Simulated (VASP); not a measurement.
# AlGa16N16 (a cell with a defect) in VASP: single point with PBE

Aim: the single point of AlGa16N16 (a cell with a defect) with PBE.

Program: VASP 6.6.1. These are calculated values, not measurements. Logs are shortened: lines on timing, memory, paths and dates and some standing lists are left out, and cuts for length are marked.

## Step 1: The cell of the first run

The cell holds a defect, 33 atoms: a = 6.437 Å, b = 6.437 Å, c = 10.487 Å, α = 90.00°, β = 90.00°, γ = 120.00°.

## Step 2: Single point, PBE

Contents of INCAR:

```
ALGO = Normal ; EDIFF = 1E-6
ENCUT = 520 ; GGA = PE
GGA_COMPAT = False ; ISIF = 2
ISMEAR = -1 ; LASPH = True
LCHARG = False ; LREAL = Auto
LWAVE = False ; NBANDS = 168
NELECT = 290.0 ; NELM = 120
PREC = Accurate ; SIGMA = 0.01
```

Contents of KPOINTS:

```
Automatic mesh
0
Gamma
  2 2 2
  0.5 0.5 0.5
```

Contents of POSCAR:

```
AlGa16N16
1.0
    6.4372426900      0.0000000000      0.0000000000
   -3.2186213500      5.5748157000      0.0000000000
    0.0000000000      0.0000000000     10.4870679900
Ga N Al
16 16 1
Direct
    0.3359529500      0.1674725900      0.2592631300
    0.1622158100      0.3323902200      0.5032691200
    0.3361377400      0.1654801700      0.7374644900
    0.1714896200      0.3465389200      1.0156706200
    0.3278380900      0.6551205400      0.2640037200
    0.1703823800      0.8356471000      0.4929788900
    0.3336003200      0.6674318200      0.7469485000
    0.1814548400      0.8160758900      1.0298981500
    0.8314496400      0.1664801500      0.2586491800
    0.6660307800      0.3393691400      0.5001624500
    0.8266801200      0.1679251400      0.7381024000
    0.6629648900      0.3287666100      1.0095405900
    0.8306342200      0.6603186000      0.2549285300
    0.6573048000      0.8364859000      0.4930282000
    0.8446600700      0.6920384000      0.7217242200
    0.6326645200      0.8139778100      1.0285744200
    0.3335877500      0.1722819800      0.4436194200
    0.1640108200      0.3288121300      0.1973069100
    0.3185411400      0.1504562600      0.9493982600
    0.1662596300      0.3369534400      0.6904477800
    0.3250421700      0.6577025500      0.4425015700
    0.1720747300      0.8314347800      0.2087470900
    0.3300219200      0.6612580900      0.9422846700
    0.1881562700      0.8379154300      0.6753428400
    0.8322632500      0.1726533100      0.4428929000
    0.6629461500      0.3262251200      0.1965111400
    0.8317738100      0.1503821600      0.9461255100
    0.6710548300      0.3474145100      0.6912058800
    0.8319470200      0.6711712600      0.4421972400
    0.6586767200      0.8301819900      0.2074262300
    0.8381851400      0.6727144700      0.9863015100
    0.6484204600      0.8401480300      0.6749041200
   -0.0213984700     -0.0418456400     -0.1108938900
```

Potentials or basis: VASP PAW PBE potentials, release 64 (Ga_d, N, Al).

Started as:

```sh
$ cat potpaw_PBE.64/Ga_d/POTCAR potpaw_PBE.64/N/POTCAR potpaw_PBE.64/Al/POTCAR > POTCAR
$ mpirun -np 1 vasp_std > vasp.out
```

OUTCAR:

```text
EDIFF = 1E-6
   ENCUT = 520
   GGA = PE
   ISIF = 2
   ISMEAR = -1
   LASPH = True
   LREAL = Auto
   NELECT = 290.0
   NELM = 120
   PREC = Accurate

 ion  position               nearest neighbor table
   1  0.336  0.167  0.259-  17 1.93  26 1.94  22 1.95  18 1.97
   2  0.162  0.332  0.503-  21 1.92  25 1.95  17 1.95  20 1.96
   3  0.336  0.165  0.737-  28 1.93  24 1.94  20 1.97  19 2.23  33 2.56
   4  0.171  0.347  0.016-  18 1.91  23 1.92  27 2.04  19 2.04  33 2.54
   5  0.328  0.655  0.264-  21 1.87  30 1.94  22 1.94  18 1.95
   6  0.170  0.836  0.493-  24 1.92  21 1.93  17 1.95  29 1.96
   7  0.334  0.667  0.747-  32 1.91  24 1.92  20 1.94  23 2.05
   8  0.181  0.816  0.030-  22 1.88  23 1.92  31 1.98  19 2.06  33 2.43  16 2.91
   9  0.831  0.166  0.259-  25 1.93  26 1.94  30 1.95  18 1.96
  10  0.666  0.339  0.500-  17 1.95  29 1.95  25 1.95  28 2.00
  11  0.827  0.168  0.738-  28 1.93  32 1.95  20 1.96  27 2.19  33 2.57
  12  0.663  0.329  0.010-  31 1.93  26 1.96  19 2.02  27 2.05
  13  0.831  0.660  0.255-  26 1.96  22 1.96  29 1.97  30 1.97
  14  0.657  0.836  0.493-  32 1.91  21 1.93  25 1.95  29 1.97
  15  0.845  0.692  0.722-  28 1.95  24 1.98  32 1.99  33 2.30
  16  0.633  0.814  0.029-  30 1.88  23 1.91  31 1.99  27 2.07  33 2.43   8 2.91
  17  0.334  0.172  0.444-   1 1.93  10 1.95   6 1.95   2 1.95
  18  0.164  0.329  0.197-   4 1.91   5 1.95   9 1.96   1 1.97
  19  0.319  0.150  0.949-  33 2.00  12 2.02   4 2.04   8 2.06   3 2.23
  20  0.166  0.337  0.690-   7 1.94  11 1.96   2 1.96   3 1.97
  21  0.325  0.658  0.443-   5 1.87   2 1.92  14 1.93   6 1.93
  22  0.172  0.831  0.209-   8 1.88   5 1.94   1 1.95  13 1.96
  23  0.330  0.661  0.942-  16 1.91   4 1.92   8 1.92   7 2.05
  24  0.188  0.838  0.675-   6 1.92   7 1.92   3 1.94  15 1.98
  25  0.832  0.173  0.443-   9 1.93   2 1.95  14 1.95  10 1.95
  26  0.663  0.326  0.197-   1 1.94   9 1.94  13 1.96  12 1.96
  27  0.832  0.150  0.946-  33 1.99   4 2.04  12 2.05  16 2.07  11 2.19
  28  0.671  0.347  0.691-   3 1.93  11 1.93  15 1.95  10 2.00
  29  0.832  0.671  0.442-  10 1.95   6 1.96  13 1.97  14 1.97
  30  0.659  0.830  0.207-  16 1.88   5 1.94   9 1.95  13 1.97
  31  0.838  0.673  0.986-  33 1.89  12 1.93   8 1.98  16 1.99
  32  0.648  0.840  0.675-  14 1.91   7 1.91  11 1.95  15 1.99
  33  0.979  0.958  0.889-  31 1.89  27 1.99  19 2.00  15 2.30  16 2.43   8 2.43   4 2.54   3 2.56
                            11 2.57

  LATTYP: Found a hexagonal cell.
 ALAT       =     6.4372426900
 C/A-ratio  =     1.6291242221

  Lattice vectors:

 A1 = (   6.4372426900,   0.0000000000,   0.0000000000)
 A2 = (  -3.2186213500,   5.5748157000,   0.0000000000)
 A3 = (   0.0000000000,   0.0000000000,  10.4870679900)

Analysis of symmetry for initial positions (statically):
=====================================================================
 Subroutine PRICEL returns:
 Original cell was already a primitive cell.

 Routine SETGRP: Setting up the symmetry group for a
 hexagonal supercell.

 Subroutine GETGRP returns: Found  1 space group operations
 (whereof  1 operations were pure point group operations)
 out of a pool of 24 trial point group operations.

The static configuration has the point symmetry C_1 .

Analysis of symmetry for dynamics (positions and initial velocities):
=====================================================================
 Subroutine PRICEL returns:
 Original cell was already a primitive cell.

 Routine SETGRP: Setting up the symmetry group for a
 hexagonal supercell.

 Subroutine GETGRP returns: Found  1 space group operations
 (whereof  1 operations were pure point group operations)
 out of a pool of 24 trial point group operations.

The dynamic configuration has the point symmetry C_1 .

 Subroutine INISYM returns: Found  1 space group operations
 (whereof  1 operations are pure point group operations),
 and found     1 'primitive' translations

----------------------------------------------------------------------------------------

                                     Primitive cell

  volume of cell :     376.3436

  direct lattice vectors                    reciprocal lattice vectors
     6.437242690  0.000000000  0.000000000     0.155346015  0.089689064  0.000000000
    -3.218621350  5.574815700  0.000000000     0.000000000  0.179378127  0.000000000
     0.000000000  0.000000000 10.487067990     0.000000000  0.000000000  0.095355537

  length of vectors
     6.437242690  6.437242693 10.487067990     0.179378127  0.179378127  0.095355537

[... 79 lines left out ...]
 Generating k-lattice:

  Cartesian coordinates                     Fractional coordinates (reciprocal lattice)
     0.077673008  0.044844532  0.000000000     0.500000000 -0.000000000  0.000000000
     0.000000000  0.089689064  0.000000000     0.000000000  0.500000000  0.000000000
     0.000000000  0.000000000  0.047677769     0.000000000  0.000000000  0.500000000

  Length of vectors
     0.089689064  0.089689064  0.047677769

  Shift w.r.t. Gamma in fractional coordinates (k-lattice)
     0.500000000  0.500000000  0.500000000

 Subroutine IBZKPT returns following result:
 ===========================================

 Found     12 irreducible k-points:

 Following reciprocal coordinates:
            Coordinates               Weight
  0.250000  0.250000  0.250000      2.000000
 -0.250000  0.500000  0.250000      2.000000
  0.500000  0.250000  0.250000      2.000000
 -0.250000 -0.250000  0.250000      2.000000
  0.250000  0.500000  0.250000      2.000000
  0.500000 -0.250000  0.250000      2.000000
 -0.250000  0.250000  0.250000      2.000000
 -0.250000  0.000000  0.250000      2.000000
  0.000000 -0.250000  0.250000      2.000000
  0.250000 -0.250000  0.250000      2.000000
  0.250000  0.000000  0.250000      2.000000
  0.000000  0.250000  0.250000      2.000000
   k-points           NKPTS =     12   k-points in BZ     NKDIM =     12   number of bands    NBANDS=    168
   number of dos      NEDOS =    301   number of ions     NIONS =     33
   total plane-waves  NPLWV = 184320
   dimension x,y,z NGX =    48 NGY =   48 NGZ =   80
   dimension x,y,z NGXF=    96 NGYF=   96 NGZF=  160
   ions per type =              16  16   1
   NGX,Y,Z   is equivalent  to a cutoff of  12.40, 12.40, 12.68 a.u.
   NGXF,Y,Z  is equivalent  to a cutoff of  24.79, 24.79, 25.36 a.u.
 SYSTEM =  unknown system
   PREC   = accura    normal or accurate (medium, high low for compatibility)
   ISTART =      0    job   : 0-new  1-cont  2-samecut
   ICHARG =      2    charge: 1-file 2-atom 10-const
   ISPIN  =      1    spin polarized calculation?
   LNONCOLLINEAR =      F non collinear calculations
   LSORBIT =      F    spin-orbit coupling
   LASPH  =      T    aspherical Exc in radial PAW
   ENCUT  =  520.0 eV  38.22 Ry    6.18 a.u.  11.97 11.97 19.50*2*pi/ulx,y,z
   NELM   =    120;   NELMIN=  2; NELMDL= -5     # of ELM steps
   EDIFF  = 0.1E-05   stopping-criterion for ELM
   LREAL  =      T    real-space projection
   EDIFFG = 0.1E-04   stopping-criterion for IOM
   NSW    =      0    number of steps for IOM
   IBRION =     -1    ionic relax: 0-MD 1-quasi-New 2-CG
   NFREE  =      0    steps in history (QN), initial steepest desc. (CG)
   ISIF   =      2    stress and relaxation
   ISYM   =      2    0-nonsym 1-usesym 2-fastsym
   POTIM  = 0.5000    time-step for ionic-motion
   TEBEG  =    0.0;   TEEND  =   0.0 temperature during run
   PSTRESS=    0.0 pullay stress
   NELECT =     290.0000    total number of electrons
   NUPDOWN=      -1.0000    fix difference up-down
   EMIN   =  10.00;   EMAX   =-10.00  energy-range for DOS
   EFERMI =   0.00;   METHOD = LEGACY
   ISMEAR =    -1;   SIGMA  =   0.01  broadening in eV -4-tet -1-fermi 0-gaus
   EFERMI_NEDOS =   21; number of points for ismear=-14 and -15
   IALGO  =     38    algorithm
   IMIX   =      4    mixing-type and parameters
     AMIX     =   0.40;   BMIX     =  1.00
     AMIX_MAG =   1.60;   BMIX_MAG =  1.00
  volume/ion in A,a.u.               =      11.40        76.96
  Fermi-wavevector in a.u.,A,eV,Ry     =   1.500880  2.836252 30.649043  2.252641
  Thomas-Fermi vector in A             =   2.612323
   LORBIT       =      0    0 simple, 1 ext, 2 COOP (PROOUT), +10 PAW based schemes
   GGA     = PE    functional components
   LHFCALC =     F    Hartree Fock is set to
   AEXX    =    0.0000 exact exchange contribution
   IVDW    =     0    specifies the selected vdW correction
   LEPSILON=     F    determine dielectric tensor
   LRPA    =     F    only Hartree local field effects (RPA)
 non-spin polarized calculation
  energy-cutoff  :      520.00
  volume of cell :      376.34
 maximum number of plane-waves:     10144
   NGX = 23   NGY = 23   NGZ = 39

 number of electron     290.0000025 magnetization

 Free energy of the ion-electron system (eV)
  ---------------------------------------------------
  ext. energy  EPLUGINS =         0.00000000
  ---------------------------------------------------
  free energy    TOTEN  =      -199.23485465 eV

  energy without entropy =     -199.23485465  energy(sigma->0) =     -199.23485465

 E-fermi :   8.0668     XC(G=0): -11.6366

 val. band max:        7.8078516873   @ k =   0.5000  -0.2500   0.2500
 cond. band min:       8.3496139663   @ k =   0.0000   0.2500   0.2500
 fundamental gap:      0.5417622791
 Fermi energy:         8.0667810237

 k-point     1 :       0.2500    0.2500    0.2500
  band No.  band energies     occupation
      1     -10.3282      2.00000
      2     -10.0635      2.00000
      3      -9.9278      2.00000
      4      -9.8238      2.00000
      5      -9.7750      2.00000
      6      -9.7141      2.00000
[... 1909 lines left out ...]
    156      10.6513      0.00000
    157      10.8645      0.00000
 [bands above 157 left out]

------------------------ aborting loop because EDIFF is reached ----------------------------------------

  FORCE on cell =-STRESS in cart. coord.  units (eV):
  Direction    XX          YY          ZZ          XY          YZ          ZX
  --------------------------------------------------------------------------------------
  -------------------------------------------------------------------------------------
  Total        7.5210882      2.1882243     26.7337533      0.2595940     -1.5247099      0.0631943
  in kB       32.0189275      9.3157523    113.8114711      1.1051488     -6.4910258      0.2690320
  external PRESSURE =      51.7153836 kB  Pullay stress =       0.0000000 kB

 VOLUME and BASIS-vectors are now :
 -----------------------------------------------------------------------------
  energy-cutoff  :      520.00
  volume of cell :      376.34
      direct lattice vectors                 reciprocal lattice vectors
     6.437242690  0.000000000  0.000000000     0.155346015  0.089689064  0.000000000
    -3.218621350  5.574815700  0.000000000     0.000000000  0.179378127  0.000000000
     0.000000000  0.000000000 10.487067990     0.000000000  0.000000000  0.095355537

 POSITION                                       TOTAL-FORCE (eV/Angst)
 -----------------------------------------------------------------------------------
      1.62358      0.93363      2.71891        -0.038337      0.014265      0.032241
     -0.02562      1.85301      5.27782         0.068978     -0.001202     -0.003669
      1.63118      0.92252      7.73384         0.010029      0.177742      0.089663
     -0.01146      1.93189      0.16434         0.047529     -0.074543      0.113255
      0.00179      3.65218      2.76862        -0.056037      0.062516      0.060354
     -1.59284      4.65858      5.16990         0.080940     -0.024688      0.030278
[... 25 lines left out ...]
      1.46992      4.68367      7.07777         0.100482     -0.054226      0.082532
      3.21556      5.34153      9.32412         0.067922      0.274388      0.259731
 -----------------------------------------------------------------------------------
    total drift:                                0.002883     -0.006059     -0.005270

  FREE ENERGIE OF THE ION-ELECTRON SYSTEM (eV)
  ---------------------------------------------------
  free  energy   TOTEN  =      -199.2348546531 eV

  energy  without entropy=     -199.2348546531  energy(sigma->0) =     -199.23485465
```

It took 38 min on 1 thread of Intel Xeon 8259CL, shared host; peak memory 0.74 GiB.

Results:

```yaml
Free_energy: -199.2349 eV
Largest_force: 0.550 eV/Å
```

Forces on the atoms (eV/Å):
```
Ga  -0.038  0.014  0.032
Ga   0.069 -0.001 -0.004
Ga   0.010  0.178  0.090
Ga   0.048 -0.075  0.113
Ga  -0.056  0.063  0.060
Ga   0.081 -0.025  0.030
Ga  -0.061  0.001  0.034
Ga   0.071 -0.053  0.099
Ga  -0.085  0.028  0.046
Ga   0.042 -0.064  0.000
Ga  -0.057  0.089  0.070
Ga   0.091 -0.032  0.093
Ga  -0.062  0.057  0.014
Ga   0.055 -0.052 -0.004
Ga  -0.046 -0.215 -0.167
Ga   0.079 -0.001  0.129
N   -0.023  0.012 -0.012
N    0.003  0.000 -0.122
N   -0.313 -0.073 -0.446
N    0.053 -0.059  0.131
N    0.042  0.006 -0.024
N    0.032 -0.022 -0.025
N   -0.025  0.018 -0.039
N   -0.076 -0.067 -0.028
N   -0.007 -0.015  0.021
N    0.027 -0.037 -0.085
N    0.131 -0.073 -0.180
N    0.025  0.035 -0.001
N   -0.018 -0.011 -0.017
N   -0.004  0.031  0.010
N   -0.157  0.121 -0.161
N    0.100 -0.054  0.083
Al   0.068  0.274  0.260
```

Caveat: the k points lie up to 0.56 Å⁻¹ apart; the cell carries a net charge on a neutralising background, which shifts energy and pressure; the cell is charged against a uniform background, so pressure and absolute levels hang on convention.
